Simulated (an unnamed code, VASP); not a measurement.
**Two plane-wave programs on BN**

File INCAR:

```
SYSTEM = BN
ALGO = Normal
EDIFF = 1E-7
ENCUT = 520
GGA = CA
ISIF = 2
ISMEAR = 0
LASPH = .True.
LCHARG = .False.
LREAL = .False.
LWAVE = .False.
NBANDS = 16
NELM = 60
PREC = Accurate
SIGMA = 0.05
```

The input KPOINTS:

```
k-points
0
Gamma
  12 12 4
  0 0 0
```

Contents of POSCAR:

```
BN
1.0
    2.5245940945      0.0000000000      0.0000000000
   -1.2622970473      2.1863626201      0.0000000000
    0.0000000000      0.0000000000      6.9156206031
B N
2 2
Direct
    0.3333333333      0.6666666667      0.2500000000
    0.6666666667      0.3333333333      0.7500000000
    0.3333333333      0.6666666667      0.7500000000
    0.6666666667      0.3333333333      0.2500000000
```

Input for the unnamed code:

```yaml
crystal:
  lattice:
    - [2.5245940945, 0.0, 0.0]
    - [-1.2622970473, 2.1863626201, 0.0]
    - [0.0, 0.0, 6.9156206031]
  atoms:
    - { symbol: B, position: [0.3333333333, 0.6666666667, 0.25] }
    - { symbol: B, position: [0.6666666667, 0.3333333333, 0.75] }
    - { symbol: "N", position: [0.3333333333, 0.6666666667, 0.75] }
    - { symbol: "N", position: [0.6666666667, 0.3333333333, 0.25] }
basis:
  ecutwfc: 520.0
kpoints:
  mp_grid: { grid: [12, 12, 4] }
hamiltonian:
  xc: lda
  pseudopotentials: { kind: paw, paw: { folder: soft_1 } }
scf:
  occupations: { method: gaussian, width: 0.05 }
output:
  forces: true
  stress: true
  eigenvalues: true
```

Alike in both runs: task single point; functional LDA; k mesh 12 × 12 × 4; occupations gaussian, width 0.05 eV; no spin polarisation.

|  | VASP | unnamed code |
| --- | --- | --- |
| version | VASP 6.6.1 | unnamed code |
| potentials or method | VASP PAW LDA potentials, release 64 (B, N), cutoff 520 eV | scalar-relativistic, plane waves, PAW |
| valence electrons in the cell | 16 | 16 |

VASP gave:

* gap on the k mesh at the Fermi level (eV): 4.10
* least direct gap on the mesh (eV): 4.45
* pressure (GPa): -9.6
* traceless stress, the component that is largest in VASP (GPa): 8.27

Problem. Which values does the unnamed code return?

Solution. gap on the k mesh at the Fermi level (eV): 4.11; least direct gap on the mesh (eV): 4.45; pressure (GPa): -10.1; traceless stress, the component that is largest in VASP (GPa): 8.97.

LDA's correlation is that of Perdew and Zunger in VASP and of Perdew and Wang (1992) in the unnamed code.

Run times:

- unnamed code: 1.6 s of wall time on 1 thread of an Intel Xeon 6975P-C (Granite Rapids), started by `dft run input.yaml --threads 1 --pin off --max-ram 2048MiB --backend cpu --events-out ev --progress --plain --runs-dir out`.

Each run was timed once on a shared host, so it is rough. A run may also have computed things that aren't shown. The unnamed code was a development build.
